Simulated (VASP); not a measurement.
# SrTi2O4 (P6/mmm) in VASP: single point with PBE

Aim: the single point of SrTi2O4 with PBE.

Program: VASP 6.6.1. These are calculated values, not measurements. Logs are shortened: lines on timing, memory, paths and dates and some standing lists are left out, and cuts for length are marked.

### 1 The cell of the first run

The structure is hexagonal, space group P6/mmm (No. 191). Conventional cell: a = 3.936 Å, b = 3.936 Å, c = 9.063 Å, α = 90.00°, β = 90.00°, γ = 120.00°. Sr (site symmetry 6/mmm) has 6 O at 2.27 Å within 3.0 Å. Ti (site symmetry 6mm) has 1 Ti at 1.98 Å and 6 O at 2.48 Å within 2.6 Å. Within 3.0 Å of O (site symmetry -6m2) lie 3 O at 2.27 Å and 3 Sr at 2.27 Å. Within 3.0 Å of O (site symmetry -6m2) lie 3 O at 2.27 Å and 6 Ti at 2.48 Å.

The cell was generated, and may not be a known phase.

### 2 Single point, PBE, collinear spin

The input, INCAR:

```
SYSTEM = SrTi2O4
ALGO     = Normal         ! electronic algorithm
EDIFF    = 1E-6           ! SCF threshold, eV
ENCUT    = 1340           ! plane-wave cutoff, eV
GGA      = PE             ! functional
GGA_COMPAT= .FALSE.      
ISIF     = 2              ! what is computed and relaxed
ISMEAR   = 0              ! smearing method
ISPIN    = 2              ! spin polarisation
LASPH    = .TRUE.         ! aspherical terms in the spheres
LCHARG   = .TRUE.         ! write CHGCAR
LELF     = .TRUE.         ! ELF
LMAXMIX  = 4              ! l up to which the mixer works
LORBIT   = 11             ! projections on sites
LREAL    = .FALSE.        ! projectors in reciprocal space
LVHAR    = .TRUE.       
LWAVE    = .FALSE.        ! write WAVECAR
MAGMOM   = 0 1 1 0 0 0 0  ! initial moments
NBANDS   = 42             ! bands
NELM     = 200            ! most SCF steps
PREC     = Accurate       ! precision mode
SIGMA    = 0.15           ! smearing width, eV
```

The input, KPOINTS:

```
k-points
0
G
  4 4 2
  0 0 0
```

The input, POSCAR:

```
SrTi2O4
1.0
    3.9364499418      0.0000000000      0.0000000000
   -1.9682249709      3.4090656503      0.0000000000
    0.0000000000      0.0000000000      9.0629886363
Sr Ti O
1 2 4
Direct
    0.0000000000      0.0000000000      0.5000000000
    0.0000000000      0.0000000000      0.1094050674
    0.0000000000      0.0000000000      0.8905949326
    0.3333333333      0.6666666667      0.5000000000
    0.6666666667      0.3333333333      0.5000000000
    0.3333333333      0.6666666667      0.0000000000
    0.6666666667      0.3333333333      0.0000000000
```

Potentials or basis: VASP PAW PBE potentials, release 64 (Sr_sv, Ti_sv, O_h).

Started as:

```sh
> cat potpaw_PBE.64/Sr_sv/POTCAR potpaw_PBE.64/Ti_sv/POTCAR potpaw_PBE.64/O_h/POTCAR > POTCAR
> mpirun -np 1 vasp_std > vasp.out
```

OUTCAR:

```text
SYSTEM = SrTi2O4
   EDIFF = 1E-6
   ENCUT = 1340
   GGA = PE
   ISIF = 2
   ISMEAR = 0
   ISPIN = 2
   LASPH = .TRUE.
   LORBIT = 11
   LREAL = .FALSE.
   NELM = 200
   PREC = Accurate

 ion  position               nearest neighbor table
   1  0.000  0.000  0.500-   4 2.27   5 2.27   4 2.27   5 2.27   5 2.27   4 2.27   2 3.54   3 3.54

   2  0.000  0.000  0.109-   3 1.98   1 3.54
   3  0.000  0.000  0.891-   2 1.98   1 3.54
   4  0.333  0.667  0.500-   1 2.27   1 2.27   1 2.27
   5  0.667  0.333  0.500-   1 2.27   1 2.27   1 2.27
   6  0.333  0.667  0.000-
   7  0.667  0.333  0.000-

  LATTYP: Found a hexagonal cell.
 ALAT       =     3.9364499418
 C/A-ratio  =     2.3023253872

  Lattice vectors:

 A1 = (   3.9364499418,   0.0000000000,   0.0000000000)
 A2 = (  -1.9682249709,   3.4090656503,   0.0000000000)
 A3 = (   0.0000000000,   0.0000000000,   9.0629886363)

Analysis of symmetry for initial positions (statically):
=====================================================================
 Subroutine PRICEL returns:
 Original cell was already a primitive cell.

 Routine SETGRP: Setting up the symmetry group for a
 hexagonal supercell.

 Subroutine GETGRP returns: Found 24 space group operations
 (whereof 24 operations were pure point group operations)
 out of a pool of 24 trial point group operations.

The static configuration has the point symmetry D_6h.

Analysis of symmetry for dynamics (positions and initial velocities):
=====================================================================
 Subroutine PRICEL returns:
 Original cell was already a primitive cell.

 Routine SETGRP: Setting up the symmetry group for a
 hexagonal supercell.

 Subroutine GETGRP returns: Found 24 space group operations
 (whereof 24 operations were pure point group operations)
 out of a pool of 24 trial point group operations.

The dynamic configuration has the point symmetry D_6h.

Analysis of structural, dynamic, and magnetic symmetry:
=====================================================================
 Subroutine PRICEL returns:
 Original cell was already a primitive cell.

 Routine SETGRP: Setting up the symmetry group for a
 hexagonal supercell.

 Subroutine GETGRP returns: Found 24 space group operations
 (whereof 24 operations were pure point group operations)
 out of a pool of 24 trial point group operations.

The overall configuration has the point symmetry D_6h.

 Subroutine INISYM returns: Found 24 space group operations
 (whereof 24 operations are pure point group operations),
 and found     1 'primitive' translations

----------------------------------------------------------------------------------------

                                     Primitive cell

  volume of cell :     121.6218

  direct lattice vectors                    reciprocal lattice vectors
     3.936449942  0.000000000  0.000000000     0.254036001  0.146667753  0.000000000
    -1.968224971  3.409065650  0.000000000     0.000000000  0.293335507  0.000000000
     0.000000000  0.000000000  9.062988636     0.000000000  0.000000000  0.110338878

  length of vectors
     3.936449942  3.936449942  9.062988636     0.293335507  0.293335507  0.110338878

  position of ions in fractional coordinates (direct lattice)
     0.000000000  0.000000000  0.500000000
     0.000000000  0.000000000  0.109405067
     0.000000000  0.000000000  0.890594933
     0.333333333  0.666666667  0.500000000
     0.666666667  0.333333333  0.500000000
     0.333333333  0.666666667  0.000000000
     0.666666667  0.333333333  0.000000000

  ion indices of the primitive-cell ions
   primitive index   ion index
                 1           1
                 2           2
                 3           3
                 4           4
                 5           5
                 6           6
                 7           7

----------------------------------------------------------------------------------------

 KPOINTS: k-points

Automatic generation of k-mesh.
 Grid dimensions read from file:
 generate k-points for:    4    4    2

 Generating k-lattice:

  Cartesian coordinates                     Fractional coordinates (reciprocal lattice)
     0.063509000  0.036666938  0.000000000     0.250000000  0.000000000  0.000000000
     0.000000000  0.073333877  0.000000000     0.000000000  0.250000000  0.000000000
     0.000000000  0.000000000  0.055169439     0.000000000  0.000000000  0.500000000

  Length of vectors
     0.073333877  0.073333877  0.055169439

  Shift w.r.t. Gamma in fractional coordinates (k-lattice)
     0.000000000  0.000000000  0.000000000

 Subroutine IBZKPT returns following result:
 ===========================================

 Found      8 irreducible k-points:

 Following reciprocal coordinates:
            Coordinates               Weight
  0.000000  0.000000  0.000000      1.000000
  0.250000  0.000000  0.000000      6.000000
  0.500000  0.000000  0.000000      3.000000
  0.250000  0.250000  0.000000      6.000000
  0.000000  0.000000  0.500000      1.000000
  0.250000  0.000000  0.500000      6.000000
  0.500000  0.000000  0.500000      3.000000
  0.250000  0.250000  0.500000      6.000000
   k-points           NKPTS =      8   k-points in BZ     NKDIM =      8   number of bands    NBANDS=     42
   number of dos      NEDOS =    301   number of ions     NIONS =      7
   total plane-waves  NPLWV = 248832
   dimension x,y,z NGX =    48 NGY =   48 NGZ =  108
   dimension x,y,z NGXF=    96 NGYF=   96 NGZF=  216
   ions per type =               1   2   4
   NGX,Y,Z   is equivalent  to a cutoff of  20.27, 20.27, 19.81 a.u.
   NGXF,Y,Z  is equivalent  to a cutoff of  40.54, 40.54, 39.62 a.u.
 SYSTEM =  SrTi2O4
   PREC   = accura    normal or accurate (medium, high low for compatibility)
   ISTART =      0    job   : 0-new  1-cont  2-samecut
   ICHARG =      2    charge: 1-file 2-atom 10-const
   ISPIN  =      2    spin polarized calculation?
   LNONCOLLINEAR =      F non collinear calculations
   LSORBIT =      F    spin-orbit coupling
   LASPH  =      T    aspherical Exc in radial PAW
   ENCUT  = 1340.0 eV  98.49 Ry    9.92 a.u.  11.75 11.75 27.05*2*pi/ulx,y,z
   NELM   =    200;   NELMIN=  2; NELMDL= -5     # of ELM steps
   EDIFF  = 0.1E-05   stopping-criterion for ELM
   LREAL  =      F    real-space projection
   EDIFFG = 0.1E-04   stopping-criterion for IOM
   NSW    =      0    number of steps for IOM
   IBRION =     -1    ionic relax: 0-MD 1-quasi-New 2-CG
   NFREE  =      0    steps in history (QN), initial steepest desc. (CG)
   ISIF   =      2    stress and relaxation
   ISYM   =      2    0-nonsym 1-usesym 2-fastsym
   POTIM  = 0.5000    time-step for ionic-motion
   TEBEG  =    0.0;   TEEND  =   0.0 temperature during run
   PSTRESS=    0.0 pullay stress
   NELECT =      58.0000    total number of electrons
   NUPDOWN=      -1.0000    fix difference up-down
   EMIN   =  10.00;   EMAX   =-10.00  energy-range for DOS
   EFERMI =   0.00;   METHOD = LEGACY
   ISMEAR =     0;   SIGMA  =   0.15  broadening in eV -4-tet -1-fermi 0-gaus
   EFERMI_NEDOS =   21; number of points for ismear=-14 and -15
   IALGO  =     38    algorithm
   IMIX   =      4    mixing-type and parameters
     AMIX     =   0.40;   BMIX     =  1.00
     AMIX_MAG =   1.60;   BMIX_MAG =  1.00
  volume/ion in A,a.u.               =      17.37       117.25
  Fermi-wavevector in a.u.,A,eV,Ry     =   1.279029  2.417014 22.257970  1.635915
  Thomas-Fermi vector in A             =   2.411538
   LORBIT       =     11    0 simple, 1 ext, 2 COOP (PROOUT), +10 PAW based schemes
   GGA     = PE    functional components
   LHFCALC =     F    Hartree Fock is set to
   AEXX    =    0.0000 exact exchange contribution
   IVDW    =     0    specifies the selected vdW correction
   LEPSILON=     F    determine dielectric tensor
   LRPA    =     F    only Hartree local field effects (RPA)
 spin polarized calculation
 Gauss-broadening in eV      SIGMA  =   0.15
  energy-cutoff  :     1340.00
  volume of cell :      121.62
 maximum number of plane-waves:     13578
 NGX is ok and might be reduce to    48

 number of electron      58.0000001 magnetization       0.0003383

 Free energy of the ion-electron system (eV)
  ---------------------------------------------------
  ext. energy  EPLUGINS =         0.00000000
  ---------------------------------------------------
  free energy    TOTEN  =       -40.69589423 eV

  energy without entropy =      -40.66490812  energy(sigma->0) =      -40.68040117

 E-fermi :   3.1586     XC(G=0):  -9.1570

 val. band max:        3.0806303445   @ k =   0.2500   0.0000   0.5000
 cond. band min:       3.2626472375   @ k =   0.0000   0.0000   0.0000
 fundamental gap:      0.1820168930
 Fermi energy:         3.1586247583

 spin component 1

 k-point     1 :       0.0000    0.0000    0.0000
  band No.  band energies     occupation
      1     -54.3231      1.00000
      2     -53.5027      1.00000
      3     -31.4773      1.00000
      4     -30.5607      1.00000
      5     -30.5607      1.00000
      6     -30.0667      1.00000
[... 341 lines left out ...]
     40       6.8697      0.00000
     41       9.0449      0.00000
 Fermi energy:         3.1586247583

 spin component 2

 k-point     1 :       0.0000    0.0000    0.0000
  band No.  band energies     occupation
      1     -54.3229      1.00000
      2     -53.5025      1.00000
      3     -31.4771      1.00000
      4     -30.5606      1.00000
      5     -30.5606      1.00000
      6     -30.0666      1.00000
[... 341 lines left out ...]
     40       6.8699      0.00000
     41       9.0450      0.00000
 [bands above 41 left out]

------------------------ aborting loop because EDIFF is reached ----------------------------------------

  FORCE on cell =-STRESS in cart. coord.  units (eV):
  Direction    XX          YY          ZZ          XY          YZ          ZX
  --------------------------------------------------------------------------------------
  -------------------------------------------------------------------------------------
  Total        0.5085410      0.5085410      1.3745320      0.0000000     -0.0000000      0.0000000
  in kB        6.6992320      6.6992320     18.1073089      0.0000000     -0.0000000      0.0000000
  external PRESSURE =      10.5019243 kB  Pullay stress =       0.0000000 kB

 VOLUME and BASIS-vectors are now :
 -----------------------------------------------------------------------------
  energy-cutoff  :     1340.00
  volume of cell :      121.62
      direct lattice vectors                 reciprocal lattice vectors
     3.936449942  0.000000000  0.000000000     0.254036001  0.146667753  0.000000000
    -1.968224971  3.409065650  0.000000000     0.000000000  0.293335507  0.000000000
     0.000000000  0.000000000  9.062988636     0.000000000  0.000000000  0.110338878

 POSITION                                       TOTAL-FORCE (eV/Angst)
 -----------------------------------------------------------------------------------
      0.00000      0.00000      4.53149         0.000000      0.000000      0.000000
      0.00000      0.00000      0.99154         0.000000      0.000000      0.561440
      0.00000      0.00000      8.07145         0.000000      0.000000     -0.561440
     -0.00000      2.27271      4.53149         0.000000     -0.000000     -0.000000
      1.96822      1.13636      4.53149        -0.000000      0.000000      0.000000
     -0.00000      2.27271      0.00000         0.000000     -0.000000      0.000000
      1.96822      1.13636      0.00000        -0.000000      0.000000     -0.000000
 -----------------------------------------------------------------------------------
    total drift:                               -0.000000      0.000000      0.000000

  FREE ENERGIE OF THE ION-ELECTRON SYSTEM (eV)
  ---------------------------------------------------
  free  energy   TOTEN  =       -40.6958942255 eV

  energy  without entropy=      -40.6649081155  energy(sigma->0) =      -40.68040117

 total charge

# of ion       s       p       d       tot
------------------------------------------
    1        2.031   5.824   0.419   8.274
    2        2.145   6.019   2.193  10.356
    3        2.145   6.019   2.193  10.356
    4        1.088   2.229   0.000   3.317
    5        1.088   2.229   0.000   3.317
    6        1.074   2.212   0.000   3.286
    7        1.074   2.212   0.000   3.286
--------------------------------------------------
tot         10.643  26.745   4.805  42.193

 magnetization (x)

# of ion       s       p       d       tot
------------------------------------------
    1       -0.000  -0.000  -0.000  -0.000
    2        0.000   0.000   0.000   0.000
    3        0.000   0.000   0.000   0.000
    4        0.000   0.000   0.000   0.000
    5        0.000   0.000   0.000   0.000
    6       -0.000  -0.000   0.000  -0.000
    7       -0.000  -0.000   0.000  -0.000
--------------------------------------------------
tot          0.000  -0.000   0.000   0.000
```

Run time: 14 min. Hardware: 1 thread of Intel Xeon Platinum 8259CL at 2.50GHz (Skylake/Cascade Lake), shared host; peak memory 0.86 GiB.

What came out:

```yaml
Free_energy: -40.6959 eV
Pressure: 1.1 GPa
Largest_force: 0.561 eV/Å
Band_gap_on_the_k_mesh: zero (filled and empty bands overlap)
Net_moment: 0.00 μB per cell
Valence_electrons_inside_the_program's_atomic_spheres: Sr 8.27; Ti 10.36; O 3.32, 3.29 (each value once)
```

Forces on the atoms (eV/Å):
```
Sr   0.000  0.000  0.000
Ti   0.000  0.000  0.561
Ti   0.000  0.000 -0.561
O    0.000  0.000  0.000
O    0.000  0.000  0.000
O    0.000  0.000  0.000
O    0.000  0.000  0.000
```

Stress tensor (GPa, compression positive):
```
0.67 0.00 0.00
0.00 0.67 0.00
0.00 0.00 1.81
```

Caveat: the k points lie up to 0.46 Å⁻¹ apart, too coarse for converged energies and pressures of a metal; atoms lie so close that the PAW spheres overlap strongly, which falsifies energies and pressures; semilocal functionals often make such compounds metallic where correlation or magnetic order opens a gap, which also shifts bond lengths.

The gap in the log of VASP goes by the Fermi energy; the results here count the filled bands.